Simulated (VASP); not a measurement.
Crystal: Si.

```
Si
1.0
    -1.62691    1.62691    1.32033
     1.62691   -1.62691    1.32033
     1.62691    1.62691   -1.32033
Si
1
Direct
  0.00000 0.00000 0.00000
```

* Program: VASP 6.6.1
* Task: relaxation of cell and atoms
* Functional: B3LYP
* Potentials or basis: VASP PAW PBE potentials, release 64 (Si)
* Cutoff: 600 eV
* k mesh: 7 × 7 × 7
* Occupations: fermi-dirac, width 0.05 eV
* Spin: no spin polarisation

At the start: pressure 9.6 GPa; volume 13.98 Å³/atom.

Where does the relaxation end?

Over 5 steps the energy falls by 47.4 meV/atom and the volume is 15.70 Å³/atom (+12.3 %); space group I4/mmm (No. 139, to 0.1 Å) before and after.

Step by step:
| step | energy change (eV) | largest force (eV/Å) | pressure (GPa) | volume (Å³) |
| --- | --- | --- | --- | --- |
| 1 | 0.0000 | 0.0000 | 9.64 | 13.98 |
| 2 | -0.0470 | 0.0000 | -0.14 | 15.75 |
| 3 | -0.0470 | 0.0000 | 0.13 | 15.67 |
| 4 | -0.0470 | 0.0000 | -0.19 | 15.74 |
| 5 | -0.0474 | 0.0000 | -0.03 | 15.70 |

Final structure:
```
Si
1.0
    -1.69517    1.69517    1.36623
     1.69517   -1.69517    1.36623
     1.69517    1.69517   -1.36623
Si
1
Direct
  0.00000 0.00000 0.00000
```

Caveat: the k points lie up to 0.42 Å⁻¹ apart in the final cell, too coarse for converged energies and pressures of a metal; the PAW data sets were made with another functional, which shifts forces and pressure a little.

Time and hardware: the B3LYP cell relaxation behind this took 12 min of wall time on one MPI rank of AMD EPYC 9R45 (Zen 5). Launch command: `mpirun -np 1 vasp_std > vasp.out`. The host was shared, so the time is rough.
